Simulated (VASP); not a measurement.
# ScPb26S27 (a cell with a defect) in VASP: single point with PBE

Aim: the single point of ScPb26S27 (a cell with a defect) with PBE.

Everything below comes from runs of VASP 6.6.1. Logs are shortened: lines on timing, memory, paths and dates and some standing lists are left out, and cuts for length are marked.

## 1. The cell of the first run

The cell holds a defect, 54 atoms: a = 12.583 Å, b = 12.583 Å, c = 12.583 Å, α = 60.00°, β = 60.00°, γ = 60.00°.

## 2. Single point, PBE

The input, INCAR:

```
PREC = Accurate
ENCUT = 520
EDIFF = 1E-6
ISMEAR = -1
SIGMA = 0.01
LREAL = Auto
LASPH = T
NELM = 100
ALGO = Normal
ISIF = 2
LWAVE = F
LCHARG = F
GGA = PE
NELECT = 536.0
NBANDS = 302
LUSENCCL = F
```

The input, KPOINTS:

```
regular mesh
0
Gamma
  2 2 2
```

The input, POSCAR:

```
ScPb26S27
1.0
    0.0000000000      8.8972500000      8.8972500000
    8.8972500000      0.0000000000      8.8972500000
    8.8972500000      8.8972500000      0.0000000000
Sc Pb S
1 26 27
Direct
    0.0000000000      0.0000000000      0.0000000000
    0.0000000000      0.0000000000      0.3317733232
    0.0000000000      0.0000000000      0.6682266768
    0.0000000000      0.3317733232      0.0000000000
    0.0008001532      0.3330666156      0.3330666156
    0.0000000000      0.3317733232      0.6682266768
    0.0000000000      0.6682266768      0.0000000000
    0.0000000000      0.6682266768      0.3317733232
   -0.0008001532      0.6669333844      0.6669333844
    0.3317733232      0.0000000000      0.0000000000
    0.3330666156      0.0008001532      0.3330666156
    0.3317733232      0.0000000000      0.6682266768
    0.3330666156      0.3330666156      0.0008001532
    0.3330666156      0.3330666156      0.3330666156
    0.3322053480      0.3322053480      0.6677946520
    0.3317733232      0.6682266768      0.0000000000
    0.3322053480      0.6677946520      0.3322053480
    0.3322053480      0.6677946520      0.6677946520
    0.6682266768      0.0000000000      0.0000000000
    0.6682266768      0.0000000000      0.3317733232
    0.6669333844     -0.0008001532      0.6669333844
    0.6682266768      0.3317733232      0.0000000000
    0.6677946520      0.3322053480      0.3322053480
    0.6677946520      0.3322053480      0.6677946520
    0.6669333844      0.6669333844     -0.0008001532
    0.6677946520      0.6677946520      0.3322053480
    0.6669333844      0.6669333844      0.6669333844
    0.1662803185      0.1662803185      0.1662803185
    0.1662803185      0.1662803185      0.5011590445
    0.1499455116      0.1499455116      0.8500544884
    0.1662803185      0.5011590445      0.1662803185
    0.1681734266      0.5000000000      0.5000000000
    0.1681734266      0.5000000000      0.8318265734
    0.1499455116      0.8500544884      0.1499455116
    0.1681734266      0.8318265734      0.5000000000
    0.1499455116      0.8500544884      0.8500544884
    0.5011590445      0.1662803185      0.1662803185
    0.5000000000      0.1681734266      0.5000000000
    0.5000000000      0.1681734266      0.8318265734
    0.5000000000      0.5000000000      0.1681734266
    0.5000000000      0.5000000000      0.5000000000
    0.5000000000      0.5000000000      0.8318265734
    0.5000000000      0.8318265734      0.1681734266
    0.5000000000      0.8318265734      0.5000000000
    0.4988409555      0.8337196815      0.8337196815
    0.8500544884      0.1499455116      0.1499455116
    0.8318265734      0.1681734266      0.5000000000
    0.8500544884      0.1499455116      0.8500544884
    0.8318265734      0.5000000000      0.1681734266
    0.8318265734      0.5000000000      0.5000000000
    0.8337196815      0.4988409555      0.8337196815
    0.8500544884      0.8500544884      0.1499455116
    0.8337196815      0.8337196815      0.4988409555
    0.8337196815      0.8337196815      0.8337196815
```

Potentials or basis: VASP PAW PBE potentials, release 64 (Sc_sv, Pb_d, S).

Started as:

```
> cat potpaw_PBE.64/Sc_sv/POTCAR potpaw_PBE.64/Pb_d/POTCAR potpaw_PBE.64/S/POTCAR > POTCAR
> mpirun -np 1 vasp_std > vasp.out
```

OUTCAR:

```text
PREC = Accurate
   ENCUT = 520
   EDIFF = 1E-6
   ISMEAR = -1
   LREAL = Auto
   LASPH = T
   NELM = 100
   ISIF = 2
   GGA = PE
   NELECT = 536.0

 ion  position               nearest neighbor table
   1  0.000  0.000  0.000-  30 2.67  34 2.67  36 2.67  46 2.67  48 2.67  52 2.67
   2  0.000  0.000  0.332-  28 2.96  53 2.96  46 2.97  34 2.97  47 2.99  35 2.99
   3  0.000  0.000  0.668-  29 2.96  54 2.96  48 2.97  36 2.97  35 2.99  47 2.99
   4  0.000  0.332  0.000-  28 2.96  51 2.96  46 2.97  30 2.97  49 2.99  33 2.99
   5  0.001  0.333  0.333-  31 2.97  29 2.97  28 2.97  50 2.97  49 2.97  47 2.97
   6  0.000  0.332  0.668-  29 2.96  51 2.96  48 2.97  30 2.97  50 2.99  32 2.99
[... 46 lines left out ...]
  53  0.834  0.834  0.499-   2 2.96   8 2.96  20 2.96   9 2.97  21 2.97  27 2.97
  54  0.834  0.834  0.834-   3 2.96   7 2.96  19 2.96  25 2.97  21 2.97   9 2.97

  LATTYP: Found a face centered cubic cell.
 ALAT       =    17.7945000000

  Lattice vectors:

 A1 = (   0.0000000000,   8.8972500000,   8.8972500000)
 A2 = (   8.8972500000,   0.0000000000,   8.8972500000)
 A3 = (   8.8972500000,   8.8972500000,   0.0000000000)

Analysis of symmetry for initial positions (statically):
=====================================================================
 Subroutine PRICEL returns:
 Original cell was already a primitive cell.

 Routine SETGRP: Setting up the symmetry group for a
 face centered cubic supercell.

 Subroutine GETGRP returns: Found 48 space group operations
 (whereof 48 operations were pure point group operations)
 out of a pool of 48 trial point group operations.

The static configuration has the point symmetry O_h .

Analysis of symmetry for dynamics (positions and initial velocities):
=====================================================================
 Subroutine PRICEL returns:
 Original cell was already a primitive cell.

 Routine SETGRP: Setting up the symmetry group for a
 face centered cubic supercell.

 Subroutine GETGRP returns: Found 48 space group operations
 (whereof 48 operations were pure point group operations)
 out of a pool of 48 trial point group operations.

The dynamic configuration has the point symmetry O_h .

 Subroutine INISYM returns: Found 48 space group operations
 (whereof 48 operations are pure point group operations),
 and found     1 'primitive' translations

----------------------------------------------------------------------------------------

                                     Primitive cell

  volume of cell :    1408.6314

  direct lattice vectors                    reciprocal lattice vectors
     0.000000000  8.897250000  8.897250000    -0.056197140  0.056197140  0.056197140
     8.897250000  0.000000000  8.897250000     0.056197140 -0.056197140  0.056197140
     8.897250000  8.897250000  0.000000000     0.056197140  0.056197140 -0.056197140

  length of vectors
    12.582611618 12.582611618 12.582611618     0.097336301  0.097336301  0.097336301

  position of ions in fractional coordinates (direct lattice)
     0.000000000  0.000000000  0.000000000
     0.000000000  0.000000000  0.331773323
     0.000000000  0.000000000  0.668226677
     0.000000000  0.331773323  0.000000000
     0.000800153  0.333066616  0.333066616
     0.000000000  0.331773323  0.668226677
[... 46 lines left out ...]
     0.833719681  0.833719681  0.498840956
     0.833719681  0.833719681  0.833719681

  ion indices of the primitive-cell ions
   primitive index   ion index
                 1           1
                 2           2
                 3           3
                 4           4
                 5           5
                 6           6
[... 46 lines left out ...]
                53          53
                54          54

----------------------------------------------------------------------------------------

 KPOINTS: regular mesh

Automatic generation of k-mesh.
 Grid dimensions read from file:
 generate k-points for:    2    2    2

 Generating k-lattice:

  Cartesian coordinates                     Fractional coordinates (reciprocal lattice)
    -0.028098570  0.028098570  0.028098570     0.500000000  0.000000000  0.000000000
     0.028098570 -0.028098570  0.028098570     0.000000000  0.500000000  0.000000000
     0.028098570  0.028098570 -0.028098570     0.000000000  0.000000000  0.500000000

  Length of vectors
     0.048668150  0.048668150  0.048668150

  Shift w.r.t. Gamma in fractional coordinates (k-lattice)
     0.000000000  0.000000000  0.000000000

 Subroutine IBZKPT returns following result:
 ===========================================

 Found      3 irreducible k-points:

 Following reciprocal coordinates:
            Coordinates               Weight
  0.000000  0.000000  0.000000      1.000000
  0.500000  0.000000  0.000000      4.000000
  0.500000  0.500000  0.000000      3.000000
   k-points           NKPTS =      3   k-points in BZ     NKDIM =      3   number of bands    NBANDS=    302
   number of dos      NEDOS =    301   number of ions     NIONS =     54
   total plane-waves  NPLWV = 884736
   dimension x,y,z NGX =    96 NGY =   96 NGZ =   96
   dimension x,y,z NGXF=   192 NGYF=  192 NGZF=  192
   ions per type =               1  26  27
   NGX,Y,Z   is equivalent  to a cutoff of  12.68, 12.68, 12.68 a.u.
   NGXF,Y,Z  is equivalent  to a cutoff of  25.37, 25.37, 25.37 a.u.
 SYSTEM =  unknown system
   PREC   = accura    normal or accurate (medium, high low for compatibility)
   ISTART =      0    job   : 0-new  1-cont  2-samecut
   ICHARG =      2    charge: 1-file 2-atom 10-const
   ISPIN  =      1    spin polarized calculation?
   LNONCOLLINEAR =      F non collinear calculations
   LSORBIT =      F    spin-orbit coupling
   LASPH  =      T    aspherical Exc in radial PAW
   ENCUT  =  520.0 eV  38.22 Ry    6.18 a.u.  23.40 23.40 23.40*2*pi/ulx,y,z
   NELM   =    100;   NELMIN=  2; NELMDL= -5     # of ELM steps
   EDIFF  = 0.1E-05   stopping-criterion for ELM
   LREAL  =      T    real-space projection
   EDIFFG = 0.1E-04   stopping-criterion for IOM
   NSW    =      0    number of steps for IOM
   IBRION =     -1    ionic relax: 0-MD 1-quasi-New 2-CG
   NFREE  =      0    steps in history (QN), initial steepest desc. (CG)
   ISIF   =      2    stress and relaxation
   ISYM   =      2    0-nonsym 1-usesym 2-fastsym
   POTIM  = 0.5000    time-step for ionic-motion
   TEBEG  =    0.0;   TEEND  =   0.0 temperature during run
   PSTRESS=    0.0 pullay stress
   NELECT =     536.0000    total number of electrons
   NUPDOWN=      -1.0000    fix difference up-down
   EMIN   =  10.00;   EMAX   =-10.00  energy-range for DOS
   EFERMI =   0.00;   METHOD = LEGACY
   ISMEAR =    -1;   SIGMA  =   0.01  broadening in eV -4-tet -1-fermi 0-gaus
   EFERMI_NEDOS =   21; number of points for ismear=-14 and -15
   IALGO  =     38    algorithm
   IMIX   =      4    mixing-type and parameters
     AMIX     =   0.40;   BMIX     =  1.00
     AMIX_MAG =   1.60;   BMIX_MAG =  1.00
  volume/ion in A,a.u.               =      26.09       176.04
  Fermi-wavevector in a.u.,A,eV,Ry     =   1.186308  2.241796 19.147828  1.407326
  Thomas-Fermi vector in A             =   2.322483
   LORBIT       =      0    0 simple, 1 ext, 2 COOP (PROOUT), +10 PAW based schemes
   GGA     = PE    functional components
   LHFCALC =     F    Hartree Fock is set to
   AEXX    =    0.0000 exact exchange contribution
   IVDW    =     0    specifies the selected vdW correction
   LEPSILON=     F    determine dielectric tensor
   LRPA    =     F    only Hartree local field effects (RPA)
 non-spin polarized calculation
  energy-cutoff  :      520.00
  volume of cell :     1408.63
 maximum number of plane-waves:     38013
 NGX is ok and might be reduce to    96

 number of electron     535.9999973 magnetization

 Free energy of the ion-electron system (eV)
  ---------------------------------------------------
  ext. energy  EPLUGINS =         0.00000000
  ---------------------------------------------------
  free energy    TOTEN  =      -248.24044069 eV

  energy without entropy =     -248.24044069  energy(sigma->0) =     -248.24044069

 E-fermi :   5.8379     XC(G=0):  -9.6410

 val. band max:        5.5607367613   @ k =   0.5000   0.0000   0.0000
 cond. band min:       6.1554336871   @ k =   0.5000   0.0000   0.0000
 fundamental gap:      0.5946969258
 Fermi energy:         5.8379321892

 k-point     1 :       0.0000    0.0000    0.0000
  band No.  band energies     occupation
      1     -44.4552      2.00000
      2     -23.0465      2.00000
      3     -23.0465      2.00000
      4     -23.0465      2.00000
      5     -11.3260      2.00000
      6     -11.2745      2.00000
[... 272 lines left out ...]
    279       7.6441      0.00000
    280       7.6441      0.00000

 k-point     2 :       0.5000    0.0000    0.0000
  band No.  band energies     occupation
      1     -44.4552      2.00000
      2     -23.0465      2.00000
      3     -23.0465      2.00000
      4     -23.0465      2.00000
      5     -11.3290      2.00000
      6     -11.2787      2.00000
[... 272 lines left out ...]
    279       7.5562      0.00000
    280       7.5840      0.00000

 k-point     3 :       0.5000    0.5000    0.0000
  band No.  band energies     occupation
      1     -44.4552      2.00000
      2     -23.0465      2.00000
      3     -23.0465      2.00000
      4     -23.0465      2.00000
      5     -11.3305      2.00000
      6     -11.2809      2.00000
[... 272 lines left out ...]
    279       7.5433      0.00000
    280       7.5629      0.00000
 [bands above 280 left out]

------------------------ aborting loop because EDIFF is reached ----------------------------------------

  FORCE on cell =-STRESS in cart. coord.  units (eV):
  Direction    XX          YY          ZZ          XY          YZ          ZX
  --------------------------------------------------------------------------------------
  -------------------------------------------------------------------------------------
  Total        2.3069322      2.3069322      2.3069322      0.0000000      0.0000000     -0.0000000
  in kB        2.6239046      2.6239046      2.6239046      0.0000000      0.0000000     -0.0000000
  external PRESSURE =       2.6239046 kB  Pullay stress =       0.0000000 kB

 VOLUME and BASIS-vectors are now :
 -----------------------------------------------------------------------------
  energy-cutoff  :      520.00
  volume of cell :     1408.63
      direct lattice vectors                 reciprocal lattice vectors
     0.000000000  8.897250000  8.897250000    -0.056197140  0.056197140  0.056197140
     8.897250000  0.000000000  8.897250000     0.056197140 -0.056197140  0.056197140
     8.897250000  8.897250000  0.000000000     0.056197140  0.056197140 -0.056197140

 POSITION                                       TOTAL-FORCE (eV/Angst)
 -----------------------------------------------------------------------------------
      0.00000      0.00000      0.00000        -0.000000      0.000000     -0.000000
      2.95187      2.95187      0.00000         0.006774      0.006774     -0.000000
      5.94538      5.94538      0.00000        -0.006774     -0.006774     -0.000000
      2.95187      0.00000      2.95187         0.006774      0.000000      0.006774
      5.92675      2.97050      2.97050         0.004104     -0.004104     -0.004104
      8.89725      5.94538      2.95187        -0.000000     -0.006774      0.006774
[... 46 lines left out ...]
     11.85613     11.85613     14.83562        -0.002085     -0.002085      0.002085
     14.83562     14.83562     14.83562         0.002085      0.002085      0.002085
 -----------------------------------------------------------------------------------
    total drift:                               -0.000000     -0.000000     -0.000000

  FREE ENERGIE OF THE ION-ELECTRON SYSTEM (eV)
  ---------------------------------------------------
  free  energy   TOTEN  =      -248.2404406909 eV

  energy  without entropy=     -248.2404406909  energy(sigma->0) =     -248.24044069
```

It took 4.5 min on 1 × NVIDIA H100 80GB with 1 thread of Intel Xeon Platinum 8481C at 2.70GHz (Sapphire Rapids), shared host; peak memory 2.5 GiB.

What came out:

```
Free energy   : -248.2404 eV
Largest force : 0.010 eV/Å
```

Forces in eV/Å, atoms in the order of the input:
```
Sc   0.000  0.000  0.000
Pb   0.007  0.007  0.000
Pb  -0.007 -0.007  0.000
Pb   0.007  0.000  0.007
Pb   0.004 -0.004 -0.004
Pb   0.000 -0.007  0.007
Pb  -0.007  0.000 -0.007
Pb   0.000  0.007 -0.007
Pb  -0.004  0.004  0.004
Pb   0.000  0.007  0.007
Pb  -0.004  0.004 -0.004
Pb  -0.007  0.000  0.007
Pb  -0.004 -0.004  0.004
Pb   0.004  0.004  0.004
Pb   0.000  0.000  0.006
Pb  -0.007  0.007  0.000
Pb   0.000  0.006  0.000
Pb  -0.006  0.000  0.000
Pb   0.000 -0.007 -0.007
Pb   0.007  0.000 -0.007
Pb   0.004 -0.004  0.004
Pb   0.007 -0.007  0.000
Pb   0.006  0.000  0.000
Pb   0.000 -0.006  0.000
Pb   0.004  0.004 -0.004
Pb   0.000  0.000 -0.006
Pb  -0.004 -0.004 -0.004
S   -0.002 -0.002 -0.002
S    0.002  0.002 -0.002
S    0.000  0.000  0.008
S    0.002 -0.002  0.002
S    0.000  0.001  0.001
S   -0.001  0.000  0.001
S    0.000  0.008  0.000
S   -0.001  0.001  0.000
S   -0.008  0.000  0.000
S   -0.002  0.002  0.002
S    0.001  0.000  0.001
S    0.000 -0.001  0.001
S    0.001  0.001  0.000
S    0.000  0.000  0.000
S   -0.001 -0.001  0.000
S    0.000  0.001 -0.001
S   -0.001  0.000 -0.001
S    0.002 -0.002 -0.002
S    0.008  0.000  0.000
S    0.001 -0.001  0.000
S    0.000 -0.008  0.000
S    0.001  0.000 -0.001
S    0.000 -0.001 -0.001
S   -0.002  0.002 -0.002
S    0.000  0.000 -0.008
S   -0.002 -0.002  0.002
S    0.002  0.002  0.002
```

Levels at points of the mesh, in eV from the Fermi level:
```
           k point  band 265  band 266  band 267  band 268  band 269  band 270  band 271  band 272
(0.00, 0.00, 0.00)     -0.87     -0.71     -0.71     -0.71      0.69      1.32      1.32      1.32
(0.50, 0.00, 0.00)     -0.84     -0.76     -0.76     -0.28      0.32      1.03      1.03      1.07
(0.50, 0.50, 0.00)     -1.09     -0.96     -0.83     -0.83      0.97      1.54      1.54      1.57
```

Caveat: the cell carries a net charge on a neutralising background, which shifts energy and pressure; the cell is charged against a uniform background, so pressure and absolute levels hang on convention; spin-orbit coupling is left out, which moves the levels of the heavy elements.
